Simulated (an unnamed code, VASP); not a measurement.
Two plane-wave programs on Na

The input POSCAR:

```
Na
1.0
   -2.2353752790      2.2353752790      1.9000689872
    2.2353752790     -2.2353752790      1.9000689872
    2.2353752790      2.2353752790     -1.9000689872
Na
1
Direct
    0.0000000000      0.0000000000      0.0000000000
```

File INCAR.step1:

```
SYSTEM = Na
ALGO = Normal
EDIFF = 1E-4
ENCUT = 520
GGA = PE
ISMEAR = 0
LASPH = .TRUE.
LCHARG = .FALSE.
LREAL = .FALSE.
LWAVE = .TRUE.
NBANDS = 10
NELM = 80
PREC = Accurate
SIGMA = 0.15
```

Contents of INCAR.step2:

```
SYSTEM = Na
ALGO = Normal
EDIFF = 1E-7
ENCUT = 520
ISIF = 2
ISMEAR = 0
ISTART = 1
LASPH = .TRUE.
LCHARG = .FALSE.
LMIXTAU = .TRUE.
LREAL = .FALSE.
LWAVE = .FALSE.
METAGGA = R2SCAN
NBANDS = 10
NELM = 80
PREC = Accurate
SIGMA = 0.15
```

File KPOINTS:

```
k-points
0
G
  18 18 18
  0 0 0
```

Input for the unnamed code:

```yaml
crystal:
  lattice:
    - [-2.235375279, 2.235375279, 1.9000689872]
    - [2.235375279, -2.235375279, 1.9000689872]
    - [2.235375279, 2.235375279, -1.9000689872]
  atoms:
    - { symbol: Na, position: [0.0, 0.0, 0.0] }
basis:
  ecutwfc: 500
kpoints:
  mp_grid: { grid: [18, 18, 18] }
hamiltonian:
  xc: r2scan
scf:
  occupations: { method: gaussian, width: 0.15 }
output:
  forces: true
  stress: true
  eigenvalues: true
```

Alike in both runs: task single point; functional r2SCAN; k mesh 18 × 18 × 18; occupations gaussian, width 0.15 eV; no spin polarisation.

|  | VASP | unnamed code |
| --- | --- | --- |
| version | VASP 6.6.1 | unnamed code |
| potentials or method | VASP PAW PBE potentials, release 64 (Na_pv) | scalar-relativistic, plane waves, PAW |
| plane-wave cutoff (eV) | 520 | 500 |
| valence electrons in the cell | 7 | 9 |

|  | VASP | unnamed code | unnamed code less VASP |
| --- | --- | --- | --- |
| gap on the k mesh at the Fermi level (eV) | none | none | - |
| pressure (GPa) | -0.1 | 0.0 | +0.06 |
| traceless stress, the component that is largest in VASP (GPa) | 0.38 | 0.42 | +0.047 |

VASP's potentials were made for PBE, not for r2SCAN. A gap of «none» marks a metal or a gap that the smearing closes. The functional is the same, so the differences come from potentials, cutoffs and numerics. VASP's potentials hold 7 valence electrons a cell and the unnamed code's 9, so a difference there can come from the potentials and not from the codes.
